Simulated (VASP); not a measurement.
A run of VASP 6.6.1 is set up as follows.

INCAR

```
SYSTEM = Cd8H
PREC = Accurate
ENCUT = 520
EDIFF = 1E-6
ISMEAR = 0
SIGMA = 0.1
LREAL = .False.
LASPH = .True.
NELM = 100
ALGO = Normal
ISIF = 2
LWAVE = .False.
LCHARG = .False.
GGA = PE
NBANDS = 58
```

KPOINTS

```
regular mesh
0
Gamma
  6 6 6
  0 0 0
```

The input POSCAR:

```
Cd8H
1.0
    3.3656534390      1.9431609190      4.8359166876
   -3.3656534390      1.9431609190      4.8359166876
    0.0000000000     -3.8863218380      4.8359166876
Cd H
8 1
Direct
   -0.0004388179     -0.0004388179     -0.0004388179
   -0.0047734753     -0.0047734753      0.5053532795
   -0.0047734753      0.5053532795     -0.0047734753
   -0.0053532795      0.5047734753      0.5047734753
    0.5053532795     -0.0047734753     -0.0047734753
    0.5047734753     -0.0053532795      0.5047734753
    0.5047734753      0.5047734753     -0.0053532795
    0.5004388179      0.5004388179      0.5004388179
    0.2500000000      0.2500000000      0.2500000000
```

Potentials or basis: VASP PAW PBE potentials, release 64 (Cd, H).

Run with:

```console
$ cat potpaw_PBE.64/Cd/POTCAR potpaw_PBE.64/H/POTCAR > POTCAR
$ mpirun -np 1 vasp_std > vasp.out
```

Question: Predict the band gap on the k mesh.

Answer: Zero (an odd number of electrons rules out a gap without spin polarisation).

Question: What does it give for the pressure?

Answer: 0.2 GPa.

Question: What does it give for the largest force?

Answer: 0.024 eV/Å.

Forces on the atoms (eV/Å):
```
Cd   0.000  0.000 -0.003
Cd   0.000  0.001  0.024
Cd   0.000  0.000  0.024
Cd   0.000  0.000 -0.024
Cd   0.000  0.000  0.024
Cd   0.000  0.000 -0.024
Cd   0.000 -0.001 -0.024
Cd   0.000  0.000  0.003
H    0.000  0.000  0.000
```

The PBE single point behind this (9 atoms in its input) took 1.9 min (wall time) on one MPI rank of Intel Xeon 6975P-C (Granite Rapids). The host was shared with other jobs.
